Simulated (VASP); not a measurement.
# AgCl (Cmcm) in VASP: settings compared, part 2 of 2

VASP 6.6.1.

**5. Single point, r2SCAN**

This run uses another cell than the first one, of 20.40 Å³/atom.

Input file POSCAR:

```
AgCl
1.0
    1.8631407385     -5.5559579322      0.0000000000
    1.8631407385      5.5559579322      0.0000000000
    0.0000000000      0.0000000000      3.9420485534
Ag Cl
2 2
Direct
    0.3957763087      0.6042236913      0.7500000000
    0.6042236913      0.3957763087      0.2500000000
    0.8659209901      0.1340790099      0.2500000000
    0.1340790099      0.8659209901      0.7500000000
```

Input file INCAR.step1:

```
ALGO = Normal
EDIFF = 1E-4
ENCUT = 520
GGA = PE
ISMEAR = 0
LASPH = T
LCHARG = F
LREAL = F
LWAVE = T
NBANDS = 26
NELM = 60
PREC = Accurate
SIGMA = 0.01
```

Input file INCAR.step2:

```
ALGO = Normal
EDIFF = 1E-6
ENCUT = 520
ISIF = 2
ISMEAR = 0
ISTART = 1
LASPH = T
LCHARG = F
LMIXTAU = T
LREAL = F
LWAVE = F
METAGGA = R2SCAN
NBANDS = 26
NELM = 60
PREC = Accurate
SIGMA = 0.01
```

Input file KPOINTS:

```
k-points
0
Gamma
  8 8 6
```

Potentials or basis: VASP PAW PBE potentials, release 64 (Ag, Cl).

Started as:

```bash
cat potpaw_PBE.64/Ag/POTCAR potpaw_PBE.64/Cl/POTCAR > POTCAR
cp INCAR.step1 INCAR
mpirun -np 1 vasp_std > vasp.out
cp INCAR.step2 INCAR
mpirun -np 1 vasp_std > vasp.out
```

OUTCAR:

```text
EDIFF = 1E-6
   ENCUT = 520
   ISIF = 2
   ISMEAR = 0
   ISTART = 1
   LASPH = T
   LREAL = F
   METAGGA = R2SCAN
   NELM = 60
   PREC = Accurate

 ion  position               nearest neighbor table
   1  0.396  0.604  0.750-   3 2.73   3 2.73   3 2.73   3 2.73   4 2.91   2 3.04   2 3.04
   2  0.604  0.396  0.250-   4 2.73   4 2.73   4 2.73   4 2.73   3 2.91   1 3.04   1 3.04
   3  0.866  0.134  0.250-   1 2.73   1 2.73   1 2.73   1 2.73   2 2.91
   4  0.134  0.866  0.750-   2 2.73   2 2.73   2 2.73   2 2.73   1 2.91

  LATTYP: Found a base centered orthorhombic cell.
 ALAT       =     3.7262814770
 B/A-ratio  =     2.9820387786
 C/A-ratio  =     1.0579041271

  Lattice vectors:

 A1 = (   1.8631407385,  -5.5559579322,   0.0000000000)
 A2 = (   1.8631407385,   5.5559579322,   0.0000000000)
 A3 = (   0.0000000000,   0.0000000000,   3.9420485534)

Analysis of symmetry for initial positions (statically):
=====================================================================
 Subroutine PRICEL returns:
 Original cell was already a primitive cell.

 Routine SETGRP: Setting up the symmetry group for a
 base centered orthorhombic supercell.

 Subroutine GETGRP returns: Found  8 space group operations
 (whereof  4 operations were pure point group operations)
 out of a pool of  8 trial point group operations.

The static configuration has the point symmetry C_2h.
 The point group associated with its full space group is D_2h.

Analysis of symmetry for dynamics (positions and initial velocities):
=====================================================================
 Subroutine PRICEL returns:
 Original cell was already a primitive cell.

 Routine SETGRP: Setting up the symmetry group for a
 base centered orthorhombic supercell.

 Subroutine GETGRP returns: Found  8 space group operations
 (whereof  4 operations were pure point group operations)
 out of a pool of  8 trial point group operations.

The dynamic configuration has the point symmetry C_2h.
[... 117 lines left out ...]
   EMIN   =  10.00;   EMAX   =-10.00  energy-range for DOS
   EFERMI =   0.00;   METHOD = LEGACY
   ISMEAR =     0;   SIGMA  =   0.01  broadening in eV -4-tet -1-fermi 0-gaus
   EFERMI_NEDOS =   21; number of points for ismear=-14 and -15
   IALGO  =     38    algorithm
   IMIX   =      4    mixing-type and parameters
     AMIX     =   0.40;   BMIX     =  1.00
     AMIX_MAG =   1.60;   BMIX_MAG =  1.00
  volume/ion in A,a.u.               =      20.40       137.69
  Fermi-wavevector in a.u.,A,eV,Ry     =   1.246207  2.354990 21.130277  1.553032
  Thomas-Fermi vector in A             =   2.380395
   LORBIT       =      0    0 simple, 1 ext, 2 COOP (PROOUT), +10 PAW based schemes
   METAGGA = R2SCAN    functional components
   LHFCALC =     F    Hartree Fock is set to
   AEXX    =    0.0000 exact exchange contribution
   IVDW    =     0    specifies the selected vdW correction
   LEPSILON=     F    determine dielectric tensor
   LRPA    =     F    only Hartree local field effects (RPA)
 non-spin polarized calculation
 Gauss-broadening in eV      SIGMA  =   0.01
  energy-cutoff  :      520.00
  volume of cell :       81.61
 maximum number of plane-waves:      2224
 NGX is ok and might be reduce to    48

 number of electron      36.0000003 magnetization

 Free energy of the ion-electron system (eV)
  ---------------------------------------------------
  ext. energy  EPLUGINS =         0.00000000
  ---------------------------------------------------
  free energy    TOTEN  =       -57.17281176 eV

  energy without entropy =      -57.17281176  energy(sigma->0) =      -57.17281176

 E-fermi :   4.0694     XC(G=0): -10.7827

 val. band max:        4.0041905908   @ k =   0.2500   0.2500   0.0000
 cond. band min:       4.9645868324   @ k =   0.0000   0.0000   0.0000
 fundamental gap:      0.9603962416
 Fermi energy:         4.0694279523

 k-point     1 :       0.0000    0.0000    0.0000
  band No.  band energies     occupation
      1     -11.8548      2.00000
      2     -11.2512      2.00000
      3      -0.6573      2.00000
      4       0.4353      2.00000
      5       0.6745      2.00000
      6       0.8764      2.00000
[... 685 lines left out ...]
     25      14.0034      0.00000
     26      14.5630      0.00000

 [... further k-points ...]
[... 5 lines left out ...]
  --------------------------------------------------------------------------------------
  -------------------------------------------------------------------------------------
  Total       -0.0230222     -0.0274401     -0.0407452      0.0000000     -0.0000000      0.0000000
  in kB       -0.4519605     -0.5386919     -0.7998909      0.0000000     -0.0000000      0.0000000
  external PRESSURE =      -0.5968478 kB  Pullay stress =       0.0000000 kB

 VOLUME and BASIS-vectors are now :
 -----------------------------------------------------------------------------
  energy-cutoff  :      520.00
  volume of cell :       81.61
      direct lattice vectors                 reciprocal lattice vectors
     1.863140739 -5.555957932  0.000000000     0.268364053 -0.089993482  0.000000000
     1.863140739  5.555957932  0.000000000     0.268364053  0.089993482  0.000000000
     0.000000000  0.000000000  3.942048553     0.000000000  0.000000000  0.253675211

 POSITION                                       TOTAL-FORCE (eV/Angst)
 -----------------------------------------------------------------------------------
      1.86314      1.15812      2.95654         0.000000     -0.008102      0.000000
      1.86314     -1.15812      0.98551         0.000000      0.008102     -0.000000
      1.86314     -4.06608      0.98551         0.000000     -0.002820      0.000000
      1.86314      4.06608      2.95654         0.000000      0.002820      0.000000
 -----------------------------------------------------------------------------------
    total drift:                                0.000000     -0.000000      0.000000

  FREE ENERGIE OF THE ION-ELECTRON SYSTEM (eV)
  ---------------------------------------------------
  free  energy   TOTEN  =       -57.1728117572 eV

  energy  without entropy=      -57.1728117572  energy(sigma->0) =      -57.17281176
```

Wall time 9.5 min (1 thread of Intel Xeon Platinum 8488C (Sapphire Rapids), shared host); peak memory 0.37 GiB.

What came out:

| Property | Result |
| --- | --- |
| Free energy | -57.1728 eV |
| Pressure | -0.1 GPa |
| Largest force | 0.008 eV/Å |
| Band gap on the k mesh | 0.96 eV (least direct gap 2.53 eV) |

Forces on the atoms (eV/Å):
```
Ag   0.000 -0.008  0.000
Ag   0.000  0.008  0.000
Cl   0.000 -0.003  0.000
Cl   0.000  0.003  0.000
```

Levels at points of the mesh, in eV from the valence-band top:
```tsv
k point	band 16	band 17	band 18	band 19	band 20	band 21
(0.00, 0.00, 0.00)	-1.91	-1.75	-1.57	0.96	3.61	8.32
(0.50, 0.00, 0.00)	-1.06	-0.07	-0.01	3.58	5.72	6.28
(0.50, 0.50, 0.00)	-1.77	-1.63	-1.55	2.48	4.14	7.02
(0.00, 0.00, 0.50)	-1.33	-0.13	-0.13	4.89	4.89	7.34
(0.50, 0.00, 0.50)	-2.07	-1.54	-1.54	3.29	3.29	7.94
(0.50, 0.50, 0.50)	-0.83	-0.17	-0.17	4.20	4.20	7.37
```

Caveat: the PAW data sets were made with another functional, which shifts forces and pressure a little.

**6. Summary**

```csv
level,cell,k mesh,gap on the mesh (eV),pressure (GPa),largest force (eV/Å)
r2SCAN,"a = 5.918, b = 5.918, c = 3.981 Å, angles 90.0, 90.0, 142.9°, 4 atoms",6 × 6 × 6,0.96,-1.6,0.03
PBE,"a = 5.860, b = 5.860, c = 3.942 Å, angles 90.0, 90.0, 142.9°, 4 atoms",8 × 8 × 6,0.45,1.6,0.01
r2SCAN,"a = 5.975, b = 5.975, c = 4.019 Å, angles 90.0, 90.0, 142.9°, 4 atoms",6 × 6 × 6,0.97,-2.9,0.05
r2SCAN,"a = 5.860, b = 5.860, c = 3.942 Å, angles 90.0, 90.0, 142.9°, 4 atoms",8 × 8 × 6,0.96,-0.1,0.01
```

Alike in all rows: task single point; potentials or basis VASP PAW PBE potentials, release 64 (Ag, Cl); no spin polarisation; cutoff (eV) 520; smearing gaussian 0.01 eV.

Caveats: the PAW data sets were made with another functional, which shifts forces and pressure a little (at least some runs); semilocal functionals underestimate gaps, and a narrow one can read as zero (at least some runs).

Total energies depend on the potentials used, so only differences within one code and one set of settings carry meaning.
